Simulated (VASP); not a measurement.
# GaAs (F-43m) in VASP: single point with LDA

Aim: the single point of GaAs with LDA.

Everything below comes from runs of VASP 6.6.1. Logs are shortened: lines on timing, memory, paths and dates and some standing lists are left out, and cuts for length are marked.

## (1) The cell of the first run

Symmetry: F-43m, No. 216, cubic system. The conventional cell has a = 5.603 Å, b = 5.603 Å, c = 5.603 Å, α = 90.00°, β = 90.00°, γ = 90.00°. Within 3.2 Å of Ga (site symmetry -43m) lie 4 As at 2.43 Å. As (site symmetry -43m) has 4 Ga at 2.43 Å within 3.2 Å.

## (2) Single point, LDA

The input, INCAR:

```
ALGO = Normal
EDIFF = 1E-6
ENCUT = 500
GGA = CA
GGA_COMPAT = False
ISIF = 2
ISMEAR = 0
LASPH = True
LCHARG = False
LREAL = False
LWAVE = False
NBANDS = 16
NELM = 120
PREC = Accurate
SIGMA = 0.01
```

The input, KPOINTS:

```
k-points
0
Gamma
  12 12 12
```

The input, POSCAR:

```
GaAs
1.0
    0.0000000000      2.8016260665      2.8016260665
    2.8016260665      0.0000000000      2.8016260665
    2.8016260665      2.8016260665      0.0000000000
Ga As
1 1
Direct
    0.0000000000      0.0000000000      0.0000000000
    0.2500000000      0.2500000000      0.2500000000
```

Potentials or basis: VASP PAW LDA potentials, release 64 (Ga_d, As).

Started as:

```console
cat potpaw_LDA.64/Ga_d/POTCAR potpaw_LDA.64/As/POTCAR > POTCAR
mpirun -np 1 vasp_std > vasp.out
```

OUTCAR:

```text
EDIFF = 1E-6
   ENCUT = 500
   GGA = CA
   ISIF = 2
   ISMEAR = 0
   LASPH = True
   LREAL = False
   NELM = 120
   PREC = Accurate

 ion  position               nearest neighbor table
   1  0.000  0.000  0.000-   2 2.43   2 2.43   2 2.43   2 2.43
   2  0.250  0.250  0.250-   1 2.43   1 2.43   1 2.43   1 2.43

  LATTYP: Found a face centered cubic cell.
 ALAT       =     5.6032521330

  Lattice vectors:

 A1 = (   0.0000000000,   2.8016260665,   2.8016260665)
 A2 = (   2.8016260665,   0.0000000000,   2.8016260665)
 A3 = (   2.8016260665,   2.8016260665,   0.0000000000)

Analysis of symmetry for initial positions (statically):
=====================================================================
 Subroutine PRICEL returns:
 Original cell was already a primitive cell.

 Routine SETGRP: Setting up the symmetry group for a
 face centered cubic supercell.

 Subroutine GETGRP returns: Found 24 space group operations
 (whereof 24 operations were pure point group operations)
 out of a pool of 48 trial point group operations.

The static configuration has the point symmetry T_d .

Analysis of symmetry for dynamics (positions and initial velocities):
=====================================================================
 Subroutine PRICEL returns:
 Original cell was already a primitive cell.

 Routine SETGRP: Setting up the symmetry group for a
 face centered cubic supercell.

 Subroutine GETGRP returns: Found 24 space group operations
 (whereof 24 operations were pure point group operations)
 out of a pool of 48 trial point group operations.

The dynamic configuration has the point symmetry T_d .

 Subroutine INISYM returns: Found 24 space group operations
 (whereof 24 operations are pure point group operations),
 and found     1 'primitive' translations

----------------------------------------------------------------------------------------

                                     Primitive cell

  volume of cell :      43.9805

  direct lattice vectors                    reciprocal lattice vectors
     0.000000000  2.801626066  2.801626066    -0.178467786  0.178467786  0.178467786
     2.801626066  0.000000000  2.801626066     0.178467786 -0.178467786  0.178467786
     2.801626066  2.801626066  0.000000000     0.178467786  0.178467786 -0.178467786

  length of vectors
     3.962097580  3.962097580  3.962097580     0.309115272  0.309115272  0.309115272

  position of ions in fractional coordinates (direct lattice)
     0.000000000  0.000000000  0.000000000
     0.250000000  0.250000000  0.250000000

  ion indices of the primitive-cell ions
   primitive index   ion index
                 1           1
                 2           2

----------------------------------------------------------------------------------------

 KPOINTS: k-points

Automatic generation of k-mesh.
 Grid dimensions read from file:
 generate k-points for:   12   12   12

 Generating k-lattice:

  Cartesian coordinates                     Fractional coordinates (reciprocal lattice)
    -0.014872315  0.014872315  0.014872315     0.083333333  0.000000000  0.000000000
     0.014872315 -0.014872315  0.014872315     0.000000000  0.083333333  0.000000000
     0.014872315  0.014872315 -0.014872315     0.000000000  0.000000000  0.083333333

  Length of vectors
     0.025759606  0.025759606  0.025759606

  Shift w.r.t. Gamma in fractional coordinates (k-lattice)
     0.000000000  0.000000000  0.000000000

 Subroutine IBZKPT returns following result:
 ===========================================

 Found     72 irreducible k-points:

 Following reciprocal coordinates:
            Coordinates               Weight
  0.000000  0.000000  0.000000      1.000000
  0.083333  0.000000  0.000000      8.000000
  0.166667  0.000000  0.000000      8.000000
  0.250000  0.000000  0.000000      8.000000
  0.333333  0.000000  0.000000      8.000000
  0.416667  0.000000  0.000000      8.000000
[... 16 lines left out ...]
  0.500000  0.166667  0.000000     24.000000
 -0.416667  0.166667  0.000000     24.000000
 [... further k-points ...]
   k-points           NKPTS =     72   k-points in BZ     NKDIM =     72   number of bands    NBANDS=     16
   number of dos      NEDOS =    301   number of ions     NIONS =      2
   total plane-waves  NPLWV =  27000
   dimension x,y,z NGX =    30 NGY =   30 NGZ =   30
   dimension x,y,z NGXF=    60 NGYF=   60 NGZF=   60
   ions per type =               1   1
   NGX,Y,Z   is equivalent  to a cutoff of  12.59, 12.59, 12.59 a.u.
   NGXF,Y,Z  is equivalent  to a cutoff of  25.18, 25.18, 25.18 a.u.
 SYSTEM =  unknown system
   PREC   = accura    normal or accurate (medium, high low for compatibility)
   ISTART =      0    job   : 0-new  1-cont  2-samecut
   ICHARG =      2    charge: 1-file 2-atom 10-const
   ISPIN  =      1    spin polarized calculation?
   LNONCOLLINEAR =      F non collinear calculations
   LSORBIT =      F    spin-orbit coupling
   LASPH  =      T    aspherical Exc in radial PAW
   ENCUT  =  500.0 eV  36.75 Ry    6.06 a.u.   7.22  7.22  7.22*2*pi/ulx,y,z
   NELM   =    120;   NELMIN=  2; NELMDL= -5     # of ELM steps
   EDIFF  = 0.1E-05   stopping-criterion for ELM
   LREAL  =      F    real-space projection
   EDIFFG = 0.1E-04   stopping-criterion for IOM
   NSW    =      0    number of steps for IOM
   IBRION =     -1    ionic relax: 0-MD 1-quasi-New 2-CG
   NFREE  =      0    steps in history (QN), initial steepest desc. (CG)
   ISIF   =      2    stress and relaxation
   ISYM   =      2    0-nonsym 1-usesym 2-fastsym
   POTIM  = 0.5000    time-step for ionic-motion
   TEBEG  =    0.0;   TEEND  =   0.0 temperature during run
   PSTRESS=    0.0 pullay stress
   NELECT =      18.0000    total number of electrons
   NUPDOWN=      -1.0000    fix difference up-down
   EMIN   =  10.00;   EMAX   =-10.00  energy-range for DOS
   EFERMI =   0.00;   METHOD = LEGACY
   ISMEAR =     0;   SIGMA  =   0.01  broadening in eV -4-tet -1-fermi 0-gaus
   EFERMI_NEDOS =   21; number of points for ismear=-14 and -15
   IALGO  =     38    algorithm
   IMIX   =      4    mixing-type and parameters
     AMIX     =   0.40;   BMIX     =  1.00
     AMIX_MAG =   1.60;   BMIX_MAG =  1.00
  volume/ion in A,a.u.               =      21.99       148.40
  Fermi-wavevector in a.u.,A,eV,Ry     =   1.215474  2.296912 20.100919  1.477376
  Thomas-Fermi vector in A             =   2.350859
   LORBIT       =      0    0 simple, 1 ext, 2 COOP (PROOUT), +10 PAW based schemes
   GGA     = CA    functional components
   LHFCALC =     F    Hartree Fock is set to
   AEXX    =    0.0000 exact exchange contribution
   IVDW    =     0    specifies the selected vdW correction
   LEPSILON=     F    determine dielectric tensor
   LRPA    =     F    only Hartree local field effects (RPA)
 non-spin polarized calculation
 Gauss-broadening in eV      SIGMA  =   0.01
  energy-cutoff  :      500.00
  volume of cell :       43.98
 maximum number of plane-waves:      1139
 NGX is ok and might be reduce to    30

 number of electron      18.0000013 magnetization

 Free energy of the ion-electron system (eV)
  ---------------------------------------------------
  ext. energy  EPLUGINS =         0.00000000
  ---------------------------------------------------
  free energy    TOTEN  =        -9.64196556 eV

  energy without entropy =       -9.64196556  energy(sigma->0) =       -9.64196556

 E-fermi :   4.1129     XC(G=0): -10.0317

 val. band max:        4.0602127896   @ k =   0.0000   0.0000   0.0000
 cond. band min:       4.5961291723   @ k =   0.0000   0.0000   0.0000
 fundamental gap:      0.5359163828
 Fermi energy:         4.1128725678

 k-point     1 :       0.0000    0.0000    0.0000
  band No.  band energies     occupation
      1     -10.9179      2.00000
      2     -10.9179      2.00000
      3     -10.9179      2.00000
      4     -10.8330      2.00000
      5     -10.8330      2.00000
      6      -8.9001      2.00000
[... 8 lines left out ...]
     15      14.2995      0.00000
     16      14.2995      0.00000

 k-point     2 :       0.0833    0.0000    0.0000
  band No.  band energies     occupation
      1     -10.9247      2.00000
      2     -10.9161      2.00000
      3     -10.9161      2.00000
      4     -10.8331      2.00000
      5     -10.8331      2.00000
      6      -8.8151      2.00000
[... 8 lines left out ...]
     15      13.7035      0.00000
     16      13.7035      0.00000

 k-point     3 :       0.1667    0.0000    0.0000
  band No.  band energies     occupation
      1     -10.9424      2.00000
      2     -10.9115      2.00000
      3     -10.9115      2.00000
      4     -10.8332      2.00000
      5     -10.8332      2.00000
      6      -8.5674      2.00000
[... 8 lines left out ...]
     15      13.1276      0.00000
     16      13.1276      0.00000

 k-point     4 :       0.2500    0.0000    0.0000
  band No.  band energies     occupation
      1     -10.9645      2.00000
      2     -10.9058      2.00000
      3     -10.9058      2.00000
      4     -10.8327      2.00000
      5     -10.8327      2.00000
      6      -8.1804      2.00000
[... 8 lines left out ...]
     15      13.1094      0.00000
     16      13.1094      0.00000
[... 324 lines left out ...]
 k-point    22 :       0.4167    0.1667    0.0000
  band No.  band energies     occupation
      1     -11.0009      2.00000
      2     -10.8936      2.00000
      3     -10.8895      2.00000
      4     -10.8405      2.00000
      5     -10.8264      2.00000
      6      -7.2929      2.00000
[... 8 lines left out ...]
     15      15.0319      0.00000
     16      15.9477      0.00000

 k-point    23 :       0.5000    0.1667    0.0000
  band No.  band energies     occupation
      1     -11.0080      2.00000
      2     -10.8928      2.00000
      3     -10.8882      2.00000
      4     -10.8373      2.00000
      5     -10.8274      2.00000
      6      -6.9171      2.00000
[... 8 lines left out ...]
     15      15.6389      0.00000
     16      16.0393      0.00000

 k-point    24 :      -0.4167    0.1667    0.0000
  band No.  band energies     occupation
      1     -11.0081      2.00000
      2     -10.8930      2.00000
      3     -10.8892      2.00000
      4     -10.8340      2.00000
      5     -10.8301      2.00000
      6      -6.8555      2.00000
[... 8 lines left out ...]
     15      14.4892      0.00000
     16      15.1648      0.00000

 [... further k-points ...]
[... 5 lines left out ...]
  --------------------------------------------------------------------------------------
  -------------------------------------------------------------------------------------
  Total        0.0865626      0.0865626      0.0865626      0.0000000      0.0000000     -0.0000000
  in kB        3.1534086      3.1534086      3.1534086      0.0000000      0.0000000     -0.0000000
  external PRESSURE =       3.1534086 kB  Pullay stress =       0.0000000 kB

 VOLUME and BASIS-vectors are now :
 -----------------------------------------------------------------------------
  energy-cutoff  :      500.00
  volume of cell :       43.98
      direct lattice vectors                 reciprocal lattice vectors
     0.000000000  2.801626066  2.801626066    -0.178467786  0.178467786  0.178467786
     2.801626066  0.000000000  2.801626066     0.178467786 -0.178467786  0.178467786
     2.801626066  2.801626066  0.000000000     0.178467786  0.178467786 -0.178467786

 POSITION                                       TOTAL-FORCE (eV/Angst)
 -----------------------------------------------------------------------------------
      0.00000      0.00000      0.00000        -0.000000     -0.000000      0.000000
      1.40081      1.40081      1.40081         0.000000      0.000000     -0.000000
 -----------------------------------------------------------------------------------
    total drift:                               -0.000000     -0.000000     -0.000000

  FREE ENERGIE OF THE ION-ELECTRON SYSTEM (eV)
  ---------------------------------------------------
  free  energy   TOTEN  =        -9.6419655560 eV

  energy  without entropy=       -9.6419655560  energy(sigma->0) =       -9.64196556
```

Run time: 56 s. Hardware: 1 thread of Intel Xeon (Emerald Rapids), shared host; peak memory 0.18 GiB.

Results:

```yaml
Free_energy: -9.6420 eV
Pressure: 0.3 GPa
Band_gap_on_the_k_mesh: 0.54 eV
```

Caveat: semilocal functionals underestimate gaps, and a narrow one can read as zero.
